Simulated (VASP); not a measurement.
# V (Im-3m) in VASP: a series of runs, part 2 of 3

VASP 6.6.1.

**3. Electric field gradients, PBE, collinear spin, ferromagnetic start (13.07 Å³/atom)**

This run uses another cell than the first one, of 13.07 Å³/atom.

File INCAR:

```
ALGO     = Normal         # electronic algorithm
EDIFF    = 1E-8           # SCF threshold, eV
ENCUT    = 520            # plane-wave cutoff, eV
GGA      = PE             # functional
ISIF     = 2              # what is computed and relaxed
ISMEAR   = -1             # smearing method
ISPIN    = 2              # spin polarisation
LASPH    = T              # aspherical terms in the spheres
LCHARG   = F              # write CHGCAR
LEFG     = T            
LMAXMIX  = 4              # l up to which the mixer works
LORBIT   = 11             # projections on sites
LREAL    = F              # projectors in reciprocal space
LWAVE    = F              # write WAVECAR
MAGMOM   = 1.5            # initial moments
NBANDS   = 16             # bands
NELM     = 150            # most SCF steps
PREC     = Accurate       # precision mode
SIGMA    = 0.05           # smearing width, eV
```

File KPOINTS:

```
k-points
0
Gamma
  16 16 16
```

File POSCAR:

```
V
1.0
   -1.4837255719      1.4837255719      1.4837255719
    1.4837255719     -1.4837255719      1.4837255719
    1.4837255719      1.4837255719     -1.4837255719
V
1
Direct
    0.0000000000      0.0000000000      0.0000000000
```

Potentials or basis: VASP PAW PBE potentials, release 64 (V_sv).

On the command line:

```bash
$ cat potpaw_PBE.64/V_sv/POTCAR > POTCAR
$ mpirun -np 1 vasp_std > vasp.out
```

OUTCAR:

```text
EDIFF = 1E-8
   ENCUT = 520
   GGA = PE
   ISIF = 2
   ISMEAR = -1
   ISPIN = 2
   LASPH = T
   LORBIT = 11
   LREAL = F
   NELM = 150
   PREC = Accurate

 ion  position               nearest neighbor table
   1  0.000  0.000  0.000-

  LATTYP: Found a body centered cubic cell.
 ALAT       =     2.9674511438

  Lattice vectors:

 A1 = (  -1.4837255719,   1.4837255719,   1.4837255719)
 A2 = (   1.4837255719,  -1.4837255719,   1.4837255719)
 A3 = (   1.4837255719,   1.4837255719,  -1.4837255719)

Analysis of symmetry for initial positions (statically):
=====================================================================
 Subroutine PRICEL returns:
 Original cell was already a primitive cell.

 Routine SETGRP: Setting up the symmetry group for a
 body centered cubic supercell.

 Subroutine GETGRP returns: Found 48 space group operations
 (whereof 48 operations were pure point group operations)
 out of a pool of 48 trial point group operations.

The static configuration has the point symmetry O_h .

Analysis of symmetry for dynamics (positions and initial velocities):
=====================================================================
 Subroutine PRICEL returns:
 Original cell was already a primitive cell.

 Routine SETGRP: Setting up the symmetry group for a
 body centered cubic supercell.

 Subroutine GETGRP returns: Found 48 space group operations
 (whereof 48 operations were pure point group operations)
 out of a pool of 48 trial point group operations.

The dynamic configuration has the point symmetry O_h .

Analysis of structural, dynamic, and magnetic symmetry:
=====================================================================
 Subroutine PRICEL returns:
 Original cell was already a primitive cell.

 Routine SETGRP: Setting up the symmetry group for a
 body centered cubic supercell.

 Subroutine GETGRP returns: Found 48 space group operations
 (whereof 48 operations were pure point group operations)
 out of a pool of 48 trial point group operations.

The overall configuration has the point symmetry O_h .

 Subroutine INISYM returns: Found 48 space group operations
 (whereof 48 operations are pure point group operations),
 and found     1 'primitive' translations

----------------------------------------------------------------------------------------

                                     Primitive cell

  volume of cell :      13.0653

  direct lattice vectors                    reciprocal lattice vectors
    -1.483725572  1.483725572  1.483725572     0.000000000  0.336989541  0.336989541
     1.483725572 -1.483725572  1.483725572     0.336989541  0.000000000  0.336989541
     1.483725572  1.483725572 -1.483725572     0.336989541  0.336989541  0.000000000

  length of vectors
     2.569888075  2.569888075  2.569888075     0.476575180  0.476575180  0.476575180

  position of ions in fractional coordinates (direct lattice)
     0.000000000  0.000000000  0.000000000

  ion indices of the primitive-cell ions
   primitive index   ion index
                 1           1

----------------------------------------------------------------------------------------

 KPOINTS: k-points

[... 91 lines left out ...]
   LORBIT       =     11    0 simple, 1 ext, 2 COOP (PROOUT), +10 PAW based schemes
   GGA     = PE    functional components
   LHFCALC =     F    Hartree Fock is set to
   AEXX    =    0.0000 exact exchange contribution
   IVDW    =     0    specifies the selected vdW correction
   LEPSILON=     F    determine dielectric tensor
   LRPA    =     F    only Hartree local field effects (RPA)
 spin polarized calculation
  energy-cutoff  :      520.00
  volume of cell :       13.07
 maximum number of plane-waves:       370
   NGX =  9   NGY =  9   NGZ =  9

 number of electron      12.9999998 magnetization       0.0000119

 Free energy of the ion-electron system (eV)
  ---------------------------------------------------
  ext. energy  EPLUGINS =         0.00000000
  ---------------------------------------------------
  free energy    TOTEN  =        -8.98889621 eV

  energy without entropy =       -8.97289078  energy(sigma->0) =       -8.98089350

 E-fermi :  10.0963     XC(G=0): -13.0710

 val. band max:       10.0929058399   @ k =  -0.1875   0.2500   0.0625
 cond. band min:      10.0963438517   @ k =  -0.1875   0.2500   0.1250
 fundamental gap:      0.0034380118
 Fermi energy:        10.0963308373

 spin component 1

 k-point     1 :       0.0000    0.0000    0.0000
  band No.  band energies     occupation
      1     -53.5945      1.00000
      2     -26.8435      1.00000
      3     -26.8435      1.00000
      4     -26.8435      1.00000
      5       3.4413      1.00000
      6      10.5087      0.00026
[... 435 lines left out ...]
      5       7.3888      1.00000
      6       9.0824      1.00000
[... 8 lines left out ...]
     15      37.8147      0.00000
     16      41.7618      0.00000

 [... further k-points ...]

 spin component 2

 k-point     1 :       0.0000    0.0000    0.0000
  band No.  band energies     occupation
      1     -53.5945      1.00000
      2     -26.8435      1.00000
      3     -26.8435      1.00000
      4     -26.8435      1.00000
      5       3.4413      1.00000
      6      10.5087      0.00026
[... 435 lines left out ...]
      5       7.3888      1.00000
      6       9.0824      1.00000
[... 8 lines left out ...]
     15      37.8147      0.00000
     16      41.7618      0.00000

 [... further k-points ...]

------------------------ aborting loop because EDIFF is reached ----------------------------------------

  FORCE on cell =-STRESS in cart. coord.  units (eV):
  Direction    XX          YY          ZZ          XY          YZ          ZX
  --------------------------------------------------------------------------------------
  -------------------------------------------------------------------------------------
  Total        0.4974683      0.4974683      0.4974683      0.0000000     -0.0000000     -0.0000000
  in kB       61.0035745     61.0035745     61.0035745      0.0000000     -0.0000000     -0.0000000
  external PRESSURE =      61.0035745 kB  Pullay stress =       0.0000000 kB

 VOLUME and BASIS-vectors are now :
 -----------------------------------------------------------------------------
  energy-cutoff  :      520.00
  volume of cell :       13.07
      direct lattice vectors                 reciprocal lattice vectors
    -1.483725572  1.483725572  1.483725572     0.000000000  0.336989541  0.336989541
     1.483725572 -1.483725572  1.483725572     0.336989541  0.000000000  0.336989541
     1.483725572  1.483725572 -1.483725572     0.336989541  0.336989541  0.000000000

 POSITION                                       TOTAL-FORCE (eV/Angst)
 -----------------------------------------------------------------------------------
      0.00000      0.00000      0.00000        -0.000000      0.000000     -0.000000
 -----------------------------------------------------------------------------------
    total drift:                                0.000000     -0.000000      0.000000

  FREE ENERGIE OF THE ION-ELECTRON SYSTEM (eV)
  ---------------------------------------------------
  free  energy   TOTEN  =        -8.9888962064 eV

  energy  without entropy=       -8.9728907841  energy(sigma->0) =       -8.98089350

 Electric field gradients (V/A^2)
---------------------------------------------------------------------
 ion       V_xx      V_yy      V_zz      V_xy      V_xz      V_yz
---------------------------------------------------------------------
   1      -0.000     0.000     0.000     0.002     0.002     0.002
---------------------------------------------------------------------

 Electric field gradients after diagonalization (V/A^2)
 (convention: |V_zz| > |V_xx| > |V_yy|)
----------------------------------------------------------------------
 ion       V_xx      V_yy      V_zz     asymmetry (V_yy - V_xx)/ V_zz
----------------------------------------------------------------------
   1      -0.002    -0.002     0.003       0.000
----------------------------------------------------------------------

           NMR quadrupolar parameters

 Cq : quadrupolar parameter    Cq=e*Q*V_zz/h
 eta: asymmetry parameters     (V_yy - V_xx)/ V_zz
 Q  : nuclear electric quadrupole moment in mb (millibarn)
----------------------------------------------------------------------
 ion       Cq(MHz)       eta       Q (mb)
----------------------------------------------------------------------
   1       0.000       0.000       1.000
----------------------------------------------------------------------

 total charge

# of ion       s       p       d       tot
------------------------------------------
    1        2.350   6.233   3.123  11.705

 magnetization (x)

# of ion       s       p       d       tot
------------------------------------------
    1        0.000   0.000   0.000   0.000
```

Wall time 51 s (1 thread of AMD EPYC 7R13, shared host); peak memory 0.16 GiB.

Results:

| Item | Value |
| --- | --- |
| Free energy | -8.9889 eV |
| Pressure | 6.1 GPa |
| Net moment | 0.00 μB per cell |
| Largest electric field gradient by atom | under 0.05 V/Å² on every atom |
| Valence electrons inside the program's atomic spheres | V 11.71 |

Caveat: the cell stands under pressure; the moments typed at the start vanished in this run.

**4. Electric field gradients, PBE, collinear spin, ferromagnetic start**

This run uses another cell than the first one, of 13.47 Å³/atom.

File INCAR:

```
SYSTEM = V
ALGO = Normal
EDIFF = 1E-8
ENCUT = 520
GGA = PE
ISIF = 2
ISMEAR = -1
ISPIN = 2
LASPH = .TRUE.
LCHARG = .FALSE.
LEFG = .TRUE.
LMAXMIX = 4
LORBIT = 11
LREAL = .FALSE.
LWAVE = .FALSE.
MAGMOM = 1.5
NBANDS = 16
NELM = 150
PREC = Accurate
SIGMA = 0.05
```

File KPOINTS:

```
k-points
0
G
  16 16 16
  0 0 0
```

File POSCAR:

```
V
1.0
   -1.4988666745      1.4988666745      1.4988666745
    1.4988666745     -1.4988666745      1.4988666745
    1.4988666745      1.4988666745     -1.4988666745
V
1
Direct
    0.0000000000      0.0000000000      0.0000000000
```

Potentials or basis: VASP PAW PBE potentials, release 64 (V_sv).

On the command line:

```bash
$ cat potpaw_PBE.64/V_sv/POTCAR > POTCAR
$ mpirun -np 1 vasp_std > vasp.out
```

OUTCAR:

```text
SYSTEM = V
   EDIFF = 1E-8
   ENCUT = 520
   GGA = PE
   ISIF = 2
   ISMEAR = -1
   ISPIN = 2
   LASPH = .TRUE.
   LORBIT = 11
   LREAL = .FALSE.
   NELM = 150
   PREC = Accurate

 ion  position               nearest neighbor table
   1  0.000  0.000  0.000-

  LATTYP: Found a body centered cubic cell.
 ALAT       =     2.9977333490

  Lattice vectors:

 A1 = (  -1.4988666745,   1.4988666745,   1.4988666745)
 A2 = (   1.4988666745,  -1.4988666745,   1.4988666745)
[... 1146 lines left out ...]

 Electric field gradients (V/A^2)
---------------------------------------------------------------------
 ion       V_xx      V_yy      V_zz      V_xy      V_xz      V_yz
---------------------------------------------------------------------
   1      -0.000    -0.000    -0.000     0.003     0.003     0.003
---------------------------------------------------------------------

 Electric field gradients after diagonalization (V/A^2)
 (convention: |V_zz| > |V_xx| > |V_yy|)
----------------------------------------------------------------------
 ion       V_xx      V_yy      V_zz     asymmetry (V_yy - V_xx)/ V_zz
----------------------------------------------------------------------
   1      -0.003    -0.003     0.005       0.000
----------------------------------------------------------------------

           NMR quadrupolar parameters

 Cq : quadrupolar parameter    Cq=e*Q*V_zz/h
 eta: asymmetry parameters     (V_yy - V_xx)/ V_zz
 Q  : nuclear electric quadrupole moment in mb (millibarn)
----------------------------------------------------------------------
 ion       Cq(MHz)       eta       Q (mb)
----------------------------------------------------------------------
   1       0.000       0.000       1.000
----------------------------------------------------------------------

 total charge

# of ion       s       p       d       tot
------------------------------------------
    1        2.341   6.223   3.086  11.650

 magnetization (x)

# of ion       s       p       d       tot
------------------------------------------
    1        0.000   0.000   0.000   0.000
```

Run time: 51 s. Hardware: 1 thread of AMD EPYC 7R13, shared host; peak memory 0.17 GiB.

What came out:

```
Free energy                                           : -8.9969 eV
Pressure                                              : 0.3 GPa
Net moment                                            : 0.00 μB per cell
Largest electric field gradient by atom               : under 0.05 V/Å² on every atom
Valence electrons inside the program's atomic spheres : V 11.65
```

Levels at points of the mesh, in eV from the Fermi level:
Spin up:
| k point | band 3 | band 4 | band 5 | band 6 | band 7 | band 8 | band 9 | band 10 |
| --- | --- | --- | --- | --- | --- | --- | --- | --- |
| (0.00, 0.00, 0.00) | -37.03 | -37.03 | -6.59 | 0.41 | 0.41 | 0.41 | 2.42 | 2.42 |
| (0.50, 0.00, 0.00) | -37.31 | -37.03 | -3.17 | -1.13 | 1.64 | 2.42 | 2.78 | 4.11 |
| (0.50, 0.50, 0.50) | -37.64 | -37.64 | -2.99 | -2.99 | 3.72 | 3.72 | 3.72 | 10.20 |
Spin down:
```csv
k point,band 3,band 4,band 5,band 6,band 7,band 8,band 9,band 10
"(0.00, 0.00, 0.00)",-37.03,-37.03,-6.59,0.41,0.41,0.41,2.42,2.42
"(0.50, 0.00, 0.00)",-37.31,-37.03,-3.17,-1.13,1.64,2.42,2.78,4.11
"(0.50, 0.50, 0.50)",-37.64,-37.64,-2.99,-2.99,3.72,3.72,3.72,10.20
```

Caveat: the moments typed at the start vanished in this run.

(Part 2 of 3 ends here.)
